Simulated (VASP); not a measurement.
# TiGePd3 (Pm-3m) in VASP: relaxation of cell and atoms with PBE

Aim: the relaxation of cell and atoms of TiGePd3 with PBE.

Program: VASP 6.6.1. These are calculated values, not measurements. Logs are shortened: lines on timing, memory, paths and dates and some standing lists are left out, and cuts for length are marked.

**1. The cell of the first run**

The structure is cubic, space group Pm-3m (No. 221). Conventional cell: a = 4.588 Å, b = 4.588 Å, c = 4.588 Å, α = 90.00°, β = 90.00°, γ = 90.00°. Ti (site symmetry m-3m) has 12 Pd at 3.24 Å and 8 Ge at 3.97 Å within 4.3 Å. Ge (site symmetry m-3m) has 6 Pd at 2.29 Å within 3.0 Å. Pd (site symmetry 4/mmm) has 2 Ge at 2.29 Å within 3.0 Å.

The cell was generated, and may not be a known phase.

**2. Relaxation of cell and atoms, PBE, collinear spin**

INCAR

```
SYSTEM = TiGePd3
  ALGO = Normal
  EDIFF = 1E-6
  EDIFFG = -0.01
  ENCUT = 600
  GGA = PE
  IBRION = 2
  ISIF = 3
  ISMEAR = 0
  ISPIN = 2
  KPAR = 4
  LASPH = .TRUE.
  LCHARG = .FALSE.
  LMAXMIX = 4
  LORBIT = 11
  LREAL = .FALSE.
  LWAVE = .FALSE.
  MAGMOM = 1.53 0 0 0 0
  NELM = 150
  NSW = 100
  PREC = Accurate
  SIGMA = 0.1
```

KPOINTS

```
k-points
0
G
  8 8 8
  0 0 0
```

POSCAR

```
TiGePd3
1.0
    4.5883280679      0.0000000000      0.0000000000
    0.0000000000      4.5883280679      0.0000000000
    0.0000000000      0.0000000000      4.5883280679
Ti Ge Pd
1 1 3
Direct
    0.0000000000      0.0000000000      0.0000000000
    0.5000000000      0.5000000000      0.5000000000
    0.0000000000      0.5000000000      0.5000000000
    0.5000000000      0.0000000000      0.5000000000
    0.5000000000      0.5000000000      0.0000000000
```

Potentials or basis: VASP PAW PBE potentials, release 64 (Ti_sv, Ge_d, Pd).

Run with:

```bash
$ cat potpaw_PBE.64/Ti_sv/POTCAR potpaw_PBE.64/Ge_d/POTCAR potpaw_PBE.64/Pd/POTCAR > POTCAR
$ mpirun -np 4 vasp_std > vasp.out
```

OUTCAR:

```text
SYSTEM = TiGePd3
   EDIFF = 1E-6
   EDIFFG = -0.01
   ENCUT = 600
   GGA = PE
   IBRION = 2
   ISIF = 3
   ISMEAR = 0
   ISPIN = 2
   LASPH = .TRUE.
   LORBIT = 11
   LREAL = .FALSE.
   NELM = 150
   NSW = 100
   PREC = Accurate

 ion  position               nearest neighbor table
   1  0.000  0.000  0.000-
   2  0.500  0.500  0.500-   3 2.29   4 2.29   5 2.29   5 2.29   4 2.29   3 2.29
   3  0.000  0.500  0.500-   2 2.29   2 2.29   5 3.24   5 3.24   4 3.24   4 3.24   4 3.24   5 3.24
                             5 3.24   4 3.24
   4  0.500  0.000  0.500-   2 2.29   2 2.29   5 3.24   5 3.24   3 3.24   3 3.24   5 3.24   5 3.24
                             3 3.24   3 3.24
   5  0.500  0.500  0.000-   2 2.29   2 2.29   4 3.24   3 3.24   3 3.24   4 3.24   4 3.24   4 3.24
                             3 3.24   3 3.24

  LATTYP: Found a simple cubic cell.
 ALAT       =     4.5883280679

  Lattice vectors:

 A1 = (   4.5883280679,   0.0000000000,   0.0000000000)
 A2 = (   0.0000000000,   4.5883280679,   0.0000000000)
 A3 = (   0.0000000000,   0.0000000000,   4.5883280679)

Analysis of symmetry for initial positions (statically):
=====================================================================
 Subroutine PRICEL returns:
 Original cell was already a primitive cell.

 Routine SETGRP: Setting up the symmetry group for a
 simple cubic supercell.

 Subroutine GETGRP returns: Found 48 space group operations
 (whereof 48 operations were pure point group operations)
 out of a pool of 48 trial point group operations.

The static configuration has the point symmetry O_h .

Analysis of symmetry for dynamics (positions and initial velocities):
=====================================================================
 Subroutine PRICEL returns:
 Original cell was already a primitive cell.

 Routine SETGRP: Setting up the symmetry group for a
 simple cubic supercell.

 Subroutine GETGRP returns: Found 48 space group operations
 (whereof 48 operations were pure point group operations)
 out of a pool of 48 trial point group operations.

The dynamic configuration has the point symmetry O_h .

Analysis of structural, dynamic, and magnetic symmetry:
=====================================================================
 Subroutine PRICEL returns:
 Original cell was already a primitive cell.

[... 127 lines left out ...]
   EFERMI =   0.00;   METHOD = LEGACY
   ISMEAR =     0;   SIGMA  =   0.10  broadening in eV -4-tet -1-fermi 0-gaus
   EFERMI_NEDOS =   21; number of points for ismear=-14 and -15
   IALGO  =     38    algorithm
   IMIX   =      4    mixing-type and parameters
     AMIX     =   0.40;   BMIX     =  1.00
     AMIX_MAG =   1.60;   BMIX_MAG =  1.00
  volume/ion in A,a.u.               =      19.32       130.37
  Fermi-wavevector in a.u.,A,eV,Ry     =   1.365054  2.579577 25.352707  1.863371
  Thomas-Fermi vector in A             =   2.491316
   LORBIT       =     11    0 simple, 1 ext, 2 COOP (PROOUT), +10 PAW based schemes
   GGA     = PE    functional components
   LHFCALC =     F    Hartree Fock is set to
   AEXX    =    0.0000 exact exchange contribution
   IVDW    =     0    specifies the selected vdW correction
   LEPSILON=     F    determine dielectric tensor
   LRPA    =     F    only Hartree local field effects (RPA)
 conjugate gradient relaxation of ions
 spin polarized calculation
 Gauss-broadening in eV      SIGMA  =   0.10
  energy-cutoff  :      600.00
  volume of cell :       96.60
 maximum number of plane-waves:      3242
 NGX is ok and might be reduce to    40

--------------------------------------- Ionic step        1  -------------------------------------------

 number of electron      56.0000011 magnetization      -0.0015152

 number of electron      56.0000011 magnetization       0.0014283

 Free energy of the ion-electron system (eV)
  ---------------------------------------------------
  ext. energy  EPLUGINS =         0.00000000
  ---------------------------------------------------
  free energy    TOTEN  =       -26.78019430 eV

  energy without entropy =      -26.74432383  energy(sigma->0) =      -26.76225907

------------------------ aborting loop because EDIFF is reached ----------------------------------------

  FORCE on cell =-STRESS in cart. coord.  units (eV):
  Direction    XX          YY          ZZ          XY          YZ          ZX
  --------------------------------------------------------------------------------------
  -------------------------------------------------------------------------------------
  Total        0.2408994      0.2408994      0.2408994     -0.0000000     -0.0000000      0.0000000
  in kB        3.9956091      3.9956091      3.9956091     -0.0000000     -0.0000000      0.0000000
  external PRESSURE =       3.9956091 kB  Pullay stress =       0.0000000 kB
[... 69 lines left out ...]
 number of electron      56.0000014 magnetization      -0.0000006

 number of electron      56.0000014 magnetization       0.0012130

 Free energy of the ion-electron system (eV)
  ---------------------------------------------------
  ext. energy  EPLUGINS =         0.00000000
  ---------------------------------------------------
  free energy    TOTEN  =       -26.78059588 eV

  energy without entropy =      -26.74461641  energy(sigma->0) =      -26.76260615

 E-fermi :   6.7870     XC(G=0): -11.1950

 val. band max:        6.7810836132   @ k =   0.3750   0.3750   0.0000
 cond. band min:       6.7991757274   @ k =   0.5000   0.2500   0.0000
 fundamental gap:      0.0180921142
 Fermi energy:         6.7869810600

 spin component 1

 k-point     1 :       0.0000    0.0000    0.0000
  band No.  band energies     occupation
      1     -51.5084      1.00000
      2     -27.7014      1.00000
      3     -27.7014      1.00000
      4     -27.7014      1.00000
      5     -17.7981      1.00000
      6     -17.7981      1.00000
[... 877 lines left out ...]
     33       8.3078      0.00000
     34       8.9309      0.00000

 [... further k-points ...]

 spin component 2

 k-point     1 :       0.0000    0.0000    0.0000
  band No.  band energies     occupation
      1     -51.5073      1.00000
      2     -27.7003      1.00000
      3     -27.7003      1.00000
      4     -27.7003      1.00000
      5     -17.7981      1.00000
      6     -17.7981      1.00000
[... 911 lines left out ...]
  FREE ENERGIE OF THE ION-ELECTRON SYSTEM (eV)
  ---------------------------------------------------
  free  energy   TOTEN  =       -26.7805958840 eV

  energy  without entropy=      -26.7446164079  energy(sigma->0) =      -26.76260615

 reached required accuracy - stopping structural energy minimisation

 total charge

# of ion       s       p       d       tot
------------------------------------------
    1        2.133   6.023   1.673   9.829
    2        1.155   1.394  10.181  12.730
    3        0.468   0.428   8.613   9.508
    4        0.468   0.428   8.613   9.508
    5        0.468   0.428   8.613   9.508
--------------------------------------------------
tot          4.691   8.699  37.694  51.084

 magnetization (x)

# of ion       s       p       d       tot
------------------------------------------
    1        0.000   0.000   0.002   0.002
    2       -0.000  -0.000  -0.000  -0.000
    3       -0.000   0.000   0.000   0.000
    4       -0.000   0.000   0.000   0.000
    5       -0.000   0.000   0.000   0.000
--------------------------------------------------
tot         -0.000  -0.000   0.002   0.002
```

Wall time 5.5 min (4 MPI ranks of Oxide Virtual Turin-like, shared host); peak memory 0.43 GiB.

What came out:

* Free energy: -26.7806 eV
* Relaxed volume: 19.39 Å³/atom
* Relaxed cell: a = 4.594 Å, b = 4.594 Å, c = 4.594 Å, α = 90.00°, β = 90.00°, γ = 90.00°
* Space group after relaxing (to 0.1 Å): Pm-3m (No. 221)
* Energy gained by relaxing: 0.1 meV/atom
* Ionic steps: 3
* Pressure after relaxing: 0.0 GPa
* Band gap on the k mesh: zero (filled and empty bands overlap)
* Net moment: 0.00 μB per cell
* Valence electrons inside the program's atomic spheres: Ti 9.83; Ge 12.73; Pd 9.51

Step by step:
| step | energy change (eV) | largest force (eV/Å) | pressure (GPa) | volume (Å³) |
| --- | --- | --- | --- | --- |
| 1 | 0.0000 | 0.0000 | 0.40 | 96.60 |
| 2 | 0.0000 | 0.0000 | -0.35 | 97.27 |
| 3 | -0.0004 | 0.0000 | 0.00 | 96.93 |

Final structure:
```
CELL_PARAMETERS angstrom
4.59360 0.00000 0.00000
0.00000 4.59360 0.00000
0.00000 0.00000 4.59360
ATOMIC_POSITIONS crystal
Ti 0.00000 0.00000 0.00000
Ge 0.50000 0.50000 0.50000
Pd 0.00000 0.50000 0.50000
Pd 0.50000 0.00000 0.50000
Pd 0.50000 0.50000 0.00000
```

Levels at points of the mesh, in eV from the Fermi level:
Spin up:
| k point | band 25 | band 26 | band 27 | band 28 | band 29 | band 30 | band 31 | band 32 |
| --- | --- | --- | --- | --- | --- | --- | --- | --- |
| (0.00, 0.00, 0.00) | -1.44 | -1.44 | -1.44 | -1.25 | 0.34 | 0.34 | 0.77 | 0.77 |
| (0.50, 0.00, 0.00) | -1.75 | -1.54 | -0.19 | -0.19 | 0.23 | 0.42 | 0.75 | 1.33 |
| (0.50, 0.50, 0.00) | -1.82 | -1.13 | -0.55 | -0.55 | 0.10 | 0.10 | 0.41 | 0.41 |
| (0.50, 0.50, 0.50) | -1.47 | -0.24 | -0.24 | -0.24 | 0.05 | 0.05 | 0.05 | 0.68 |
Spin down:
| k point | band 26 | band 27 | band 28 | band 29 | band 30 | band 31 |
| --- | --- | --- | --- | --- | --- | --- |
| (0.00, 0.00, 0.00) | -1.44 | -1.44 | -1.25 | 0.34 | 0.34 | 0.77 |
| (0.50, 0.00, 0.00) | -1.54 | -0.19 | -0.19 | 0.24 | 0.42 | 0.75 |
| (0.50, 0.50, 0.00) | -1.13 | -0.55 | -0.55 | 0.11 | 0.11 | 0.41 |
| (0.50, 0.50, 0.50) | -0.24 | -0.24 | -0.24 | 0.05 | 0.05 | 0.05 |
